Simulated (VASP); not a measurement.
# TiSi2 (Fddd) in VASP: a series of runs

The runs below take TiSi2 through single point, relaxation of shape and atoms at fixed volume, relaxation of cell and atoms, with PBE.

Program: VASP 6.6.1. These are calculated values, not measurements. Logs are shortened: lines on timing, memory, paths and dates and some standing lists are left out, and cuts for length are marked.

### Step 1. The cell of the first run

The structure is orthorhombic, space group Fddd (No. 70). The conventional cell has a = 4.808 Å, b = 8.270 Å, c = 8.559 Å, α = 90.00°, β = 90.00°, γ = 90.00°. Within 3.4 Å of Ti (site symmetry 222) lie 10 Si at 2.56 to 2.79 Å and 4 Ti at 3.21 Å. Si (site symmetry 2) has 9 Si at 2.53 to 3.21 Å and 5 Ti at 2.56 to 2.79 Å within 3.3 Å.

### Step 2. Single point, PBE

Contents of INCAR:

```
PREC = Accurate ; ENCUT = 520
EDIFF = 1E-6 ; ISMEAR = 0
SIGMA = 0.1 ; LREAL = F
LASPH = T ; NELM = 80
ALGO = Normal ; ISIF = 2
LWAVE = F ; LCHARG = T
GGA = PE ; LELF = T
LVHAR = T ; NBANDS = 52
```

Contents of KPOINTS:

```
regular mesh
0
Gamma
  8 6 6
```

Contents of POSCAR:

```
TiSi2
1.0
    4.8077378221      0.0000000000      0.0000000000
    0.0000000000     -4.1351811267      4.2795976056
    0.0000000000     -4.1351811267     -4.2795976056
Ti Si
4 8
Direct
    0.2500000000      0.5000000000      0.0000000000
    0.7500000000      1.0000000000      0.5000000000
    0.0000000000      0.5000000000      0.5000000000
    0.5000000000      0.0000000000      0.0000000000
    0.7500000000      0.6631755411      0.1631755411
    0.2500000000      0.1631755411      0.6631755411
    0.7500000000      0.3368244589      0.8368244589
    0.2500000000      0.8368244589      0.3368244589
    0.0000000000      0.8368244589      0.8368244589
    0.5000000000      0.3368244589      0.3368244589
    0.0000000000      0.1631755411      0.1631755411
    0.5000000000      0.6631755411      0.6631755411
```

Potentials or basis: VASP PAW PBE potentials, release 64 (Ti_sv, Si).

Started as:

```sh
$ cat potpaw_PBE.64/Ti_sv/POTCAR potpaw_PBE.64/Si/POTCAR > POTCAR
$ mpirun -np 1 vasp_std > vasp.out
```

OUTCAR:

```text
PREC = Accurate
   ENCUT = 520
   EDIFF = 1E-6
   ISMEAR = 0
   LREAL = F
   LASPH = T
   NELM = 80
   ISIF = 2
   GGA = PE

 ion  position               nearest neighbor table
   1  0.250  0.500  0.000-   9 2.56  10 2.56  11 2.56  12 2.56   5 2.76   7 2.76   5 2.76   7 2.76
                             6 2.79   8 2.79
   2  0.750  0.000  0.500-   9 2.56  10 2.56  11 2.56  12 2.56   6 2.76   8 2.76   6 2.76   8 2.76
                             7 2.79   5 2.79
   3  0.000  0.500  0.500-   5 2.56   6 2.56   7 2.56   8 2.56  10 2.76  12 2.76  10 2.76  12 2.76
                            11 2.79   9 2.79
   4  0.500  0.000  0.000-   5 2.56   6 2.56   7 2.56   8 2.56   9 2.76  11 2.76   9 2.76  11 2.76
                            10 2.79  12 2.79
   5  0.750  0.663  0.163-   9 2.53  10 2.53   3 2.56   4 2.56   7 2.70   1 2.76   1 2.76   2 2.79
                             8 2.80   8 2.80
   6  0.250  0.163  0.663-   9 2.53  10 2.53   3 2.56   4 2.56   8 2.70   2 2.76   2 2.76   1 2.79
                             7 2.80   7 2.80
   7  0.750  0.337  0.837-  11 2.53  12 2.53   3 2.56   4 2.56   5 2.70   1 2.76   1 2.76   2 2.79
                             6 2.80   6 2.80
   8  0.250  0.837  0.337-  11 2.53  12 2.53   3 2.56   4 2.56   6 2.70   2 2.76   2 2.76   1 2.79
                             5 2.80   5 2.80
   9  0.000  0.837  0.837-   5 2.53   6 2.53   1 2.56   2 2.56  11 2.70   4 2.76   4 2.76   3 2.79
                            12 2.80  12 2.80
  10  0.500  0.337  0.337-   5 2.53   6 2.53   1 2.56   2 2.56  12 2.70   3 2.76   3 2.76   4 2.79
                            11 2.80  11 2.80
  11  0.000  0.163  0.163-   7 2.53   8 2.53   1 2.56   2 2.56   9 2.70   4 2.76   4 2.76   3 2.79
                            10 2.80  10 2.80
  12  0.500  0.663  0.663-   7 2.53   8 2.53   1 2.56   2 2.56  10 2.70   3 2.76   3 2.76   4 2.79
                             9 2.80   9 2.80

  LATTYP: Found a base centered orthorhombic cell.
 ALAT       =     8.2703622534
 B/A-ratio  =     1.0349238581
 C/A-ratio  =     0.5813213103

  Lattice vectors:

 A1 = (   0.0000000000,  -4.1351811267,   4.2795976056)
 A2 = (   0.0000000000,  -4.1351811267,  -4.2795976056)
 A3 = (   4.8077378221,   0.0000000000,   0.0000000000)

Analysis of symmetry for initial positions (statically):
=====================================================================
 Subroutine PRICEL returns following result:

  LATTYP: Found a face centered orthorhombic cell.
 ALAT       =     4.8077378221
 B/A-ratio  =     1.7202190634
 C/A-ratio  =     1.7802957499

  Lattice vectors:

 A1 = (   0.0000000000,  -4.1351811267,   4.2795976056)
 A2 = (  -2.4038689111,   0.0000000000,   4.2795976056)
 A3 = (  -2.4038689111,  -4.1351811267,   0.0000000000)

   2 primitive cells build up your supercell.

 Routine SETGRP: Setting up the symmetry group for a
 base centered orthorhombic supercell.

 Subroutine GETGRP returns: Found  8 space group operations
 (whereof  4 operations were pure point group operations)
 out of a pool of  8 trial point group operations.

The static configuration has the point symmetry D_2 .
 The point group associated with its full space group is D_2h.

Analysis of symmetry for dynamics (positions and initial velocities):
=====================================================================
 Subroutine PRICEL returns following result:

  LATTYP: Found a face centered orthorhombic cell.
 ALAT       =     4.8077378221
 B/A-ratio  =     1.7202190634
 C/A-ratio  =     1.7802957499

  Lattice vectors:

 A1 = (   0.0000000000,  -4.1351811267,   4.2795976056)
 A2 = (  -2.4038689111,   0.0000000000,   4.2795976056)
 A3 = (  -2.4038689111,  -4.1351811267,   0.0000000000)

   2 primitive cells build up your supercell.

 Routine SETGRP: Setting up the symmetry group for a
 base centered orthorhombic supercell.

 Subroutine GETGRP returns: Found  8 space group operations
 (whereof  4 operations were pure point group operations)
 out of a pool of  8 trial point group operations.

The dynamic configuration has the point symmetry D_2 .
 The point group associated with its full space group is D_2h.

 Subroutine INISYM returns: Found  8 space group operations
[... 36 lines left out ...]
 KPOINTS: regular mesh

Automatic generation of k-mesh.
 Grid dimensions read from file:
 generate k-points for:    8    6    6

 Generating k-lattice:

  Cartesian coordinates                     Fractional coordinates (reciprocal lattice)
     0.025999754  0.000000000  0.000000000     0.125000000  0.000000000  0.000000000
     0.000000000 -0.020152281  0.019472236     0.000000000  0.166666667  0.000000000
     0.000000000 -0.020152281 -0.019472236     0.000000000  0.000000000  0.166666667

  Length of vectors
     0.025999754  0.028022891  0.028022891

  Shift w.r.t. Gamma in fractional coordinates (k-lattice)
     0.000000000  0.000000000  0.000000000

 Subroutine IBZKPT returns following result:
 ===========================================

 Found     65 irreducible k-points:

 Following reciprocal coordinates:
            Coordinates               Weight
  0.000000  0.000000  0.000000      1.000000
  0.125000  0.000000  0.000000      2.000000
  0.250000  0.000000  0.000000      2.000000
  0.375000  0.000000  0.000000      2.000000
  0.500000  0.000000  0.000000      1.000000
  0.000000  0.166667  0.000000      4.000000
[... 16 lines left out ...]
  0.250000  0.166667  0.166667      4.000000
  0.375000  0.166667  0.166667      4.000000
 [... further k-points ...]
   k-points           NKPTS =     65   k-points in BZ     NKDIM =     65   number of bands    NBANDS=     52
   number of dos      NEDOS =    301   number of ions     NIONS =     12
   total plane-waves  NPLWV =  82944
   dimension x,y,z NGX =    36 NGY =   48 NGZ =   48
   dimension x,y,z NGXF=    72 NGYF=   96 NGZF=   96
   ions per type =               4   8
   NGX,Y,Z   is equivalent  to a cutoff of  12.45, 13.41, 13.41 a.u.
   NGXF,Y,Z  is equivalent  to a cutoff of  24.90, 26.82, 26.82 a.u.
 SYSTEM =  unknown system
   PREC   = accura    normal or accurate (medium, high low for compatibility)
   ISTART =      0    job   : 0-new  1-cont  2-samecut
   ICHARG =      2    charge: 1-file 2-atom 10-const
   ISPIN  =      1    spin polarized calculation?
   LNONCOLLINEAR =      F non collinear calculations
   LSORBIT =      F    spin-orbit coupling
   LASPH  =      T    aspherical Exc in radial PAW
   ENCUT  =  520.0 eV  38.22 Ry    6.18 a.u.   8.94 11.06 11.06*2*pi/ulx,y,z
   NELM   =     80;   NELMIN=  2; NELMDL= -5     # of ELM steps
   EDIFF  = 0.1E-05   stopping-criterion for ELM
   LREAL  =      F    real-space projection
   EDIFFG = 0.1E-04   stopping-criterion for IOM
   NSW    =      0    number of steps for IOM
   IBRION =     -1    ionic relax: 0-MD 1-quasi-New 2-CG
   NFREE  =      0    steps in history (QN), initial steepest desc. (CG)
   ISIF   =      2    stress and relaxation
   ISYM   =      2    0-nonsym 1-usesym 2-fastsym
   POTIM  = 0.5000    time-step for ionic-motion
   TEBEG  =    0.0;   TEEND  =   0.0 temperature during run
   PSTRESS=    0.0 pullay stress
   NELECT =      80.0000    total number of electrons
   NUPDOWN=      -1.0000    fix difference up-down
   EMIN   =  10.00;   EMAX   =-10.00  energy-range for DOS
   EFERMI =   0.00;   METHOD = LEGACY
   ISMEAR =     0;   SIGMA  =   0.10  broadening in eV -4-tet -1-fermi 0-gaus
   EFERMI_NEDOS =   21; number of points for ismear=-14 and -15
   IALGO  =     38    algorithm
   IMIX   =      4    mixing-type and parameters
     AMIX     =   0.40;   BMIX     =  1.00
     AMIX_MAG =   1.60;   BMIX_MAG =  1.00
  volume/ion in A,a.u.               =      14.18        95.69
  Fermi-wavevector in a.u.,A,eV,Ry     =   1.272962  2.405549 22.047316  1.620432
  Thomas-Fermi vector in A             =   2.405812
   LORBIT       =      0    0 simple, 1 ext, 2 COOP (PROOUT), +10 PAW based schemes
   GGA     = PE    functional components
   LHFCALC =     F    Hartree Fock is set to
   AEXX    =    0.0000 exact exchange contribution
   IVDW    =     0    specifies the selected vdW correction
   LEPSILON=     F    determine dielectric tensor
   LRPA    =     F    only Hartree local field effects (RPA)
 non-spin polarized calculation
 Gauss-broadening in eV      SIGMA  =   0.10
  energy-cutoff  :      520.00
  volume of cell :      170.16
 maximum number of plane-waves:      4608
 NGX is ok and might be reduce to    36
   NGX = 17   NGY = 23   NGZ = 23

 number of electron      79.9999976 magnetization

 Free energy of the ion-electron system (eV)
  ---------------------------------------------------
  ext. energy  EPLUGINS =         0.00000000
  ---------------------------------------------------
  free energy    TOTEN  =       -81.41813676 eV

  energy without entropy =      -81.39656740  energy(sigma->0) =      -81.40735208

 E-fermi :  10.0121     XC(G=0): -11.6738

 val. band max:       10.0028676656   @ k =   0.5000   0.5000   0.0000
 cond. band min:      10.0127723294   @ k =   0.2500   0.1667   0.0000
 fundamental gap:      0.0099046638
 Fermi energy:        10.0120695344

 k-point     1 :       0.0000    0.0000    0.0000
  band No.  band energies     occupation
      1     -46.2925      2.00000
      2     -46.2789      2.00000
      3     -46.2789      2.00000
      4     -46.2657      2.00000
      5     -22.6834      2.00000
      6     -22.6834      2.00000
[... 1309 lines left out ...]
     51      12.7637      0.00000
     52      12.8059      0.00000

 [... further k-points ...]

------------------------ aborting loop because EDIFF is reached ----------------------------------------

  FORCE on cell =-STRESS in cart. coord.  units (eV):
  Direction    XX          YY          ZZ          XY          YZ          ZX
  --------------------------------------------------------------------------------------
  -------------------------------------------------------------------------------------
  Total       -0.1058205     -0.0412362      0.0700128      0.0000000      0.0000000      0.0000000
  in kB       -0.9963505     -0.3882583      0.6592044      0.0000000      0.0000000      0.0000000
  external PRESSURE =      -0.2418015 kB  Pullay stress =       0.0000000 kB

 VOLUME and BASIS-vectors are now :
 -----------------------------------------------------------------------------
  energy-cutoff  :      520.00
  volume of cell :      170.16
      direct lattice vectors                 reciprocal lattice vectors
     4.807737822  0.000000000  0.000000000     0.207998031  0.000000000  0.000000000
     0.000000000 -4.135181127  4.279597606     0.000000000 -0.120913688  0.116833414
     0.000000000 -4.135181127 -4.279597606     0.000000000 -0.120913688 -0.116833414

 POSITION                                       TOTAL-FORCE (eV/Angst)
 -----------------------------------------------------------------------------------
      1.20193     -2.06759      2.13980         0.000000      0.000000      0.000000
      3.60580     -2.06759     -2.13980        -0.000000      0.000000      0.000000
      0.00000     -4.13518      0.00000         0.000000      0.000000     -0.000000
      2.40387      0.00000      0.00000         0.000000      0.000000     -0.000000
      3.60580     -3.41711      2.13980        -0.000000     -0.004751     -0.000000
      1.20193     -3.41711     -2.13980        -0.000000     -0.004751     -0.000000
      3.60580     -4.85325     -2.13980        -0.000000      0.004751     -0.000000
      1.20193     -4.85325      2.13980        -0.000000      0.004751     -0.000000
      0.00000     -6.92084      0.00000        -0.000000      0.004751     -0.000000
      2.40387     -2.78566      0.00000        -0.000000      0.004751     -0.000000
      0.00000     -1.34952      0.00000        -0.000000     -0.004751     -0.000000
      2.40387     -5.48470      0.00000        -0.000000     -0.004751     -0.000000
 -----------------------------------------------------------------------------------
    total drift:                                0.000000      0.000000      0.000000

  FREE ENERGIE OF THE ION-ELECTRON SYSTEM (eV)
  ---------------------------------------------------
  free  energy   TOTEN  =       -81.4181367646 eV

  energy  without entropy=      -81.3965674041  energy(sigma->0) =      -81.40735208
```

Wall time 6.2 min (1 thread of Intel Xeon 6975P-C (Granite Rapids), shared host); peak memory 0.53 GiB.

What came out:

```yaml
Free_energy: -81.4181 eV
Pressure: 0.0 GPa
Largest_force: 0.005 eV/Å
Band_gap_on_the_k_mesh: zero (bands 40 and 41 overlap by 1.26 eV)
```

Forces on the atoms (eV/Å):
```
Ti   0.000  0.000  0.000
Ti   0.000  0.000  0.000
Ti   0.000  0.000  0.000
Ti   0.000  0.000  0.000
Si   0.000 -0.005  0.000
Si   0.000 -0.005  0.000
Si   0.000  0.005  0.000
Si   0.000  0.005  0.000
Si   0.000  0.005  0.000
Si   0.000  0.005  0.000
Si   0.000 -0.005  0.000
Si   0.000 -0.005  0.000
```

Levels at points of the mesh, in eV from the Fermi level:
```csv
k point,band 37,band 38,band 39,band 40,band 41,band 42,band 43,band 44
"(0.00, 0.00, 0.00)",-1.14,-1.14,-0.90,-0.64,-0.64,0.86,0.86,2.04
"(0.50, 0.00, 0.00)",0.13,0.13,0.47,0.47,0.59,0.59,1.18,1.18
"(0.00, 0.50, 0.00)",-1.17,-1.17,-0.70,-0.70,-0.31,-0.31,0.99,0.99
"(0.50, 0.50, 0.00)",-0.01,-0.01,0.15,0.15,0.98,0.98,1.36,1.36
"(0.00, 0.50, 0.50)",-0.95,-0.95,-0.85,-0.85,0.76,0.76,1.26,1.26
"(0.50, 0.50, 0.50)",-1.38,-1.38,-1.38,-1.38,1.38,1.38,1.38,1.38
```

(Part 1 of 2 ends here.)
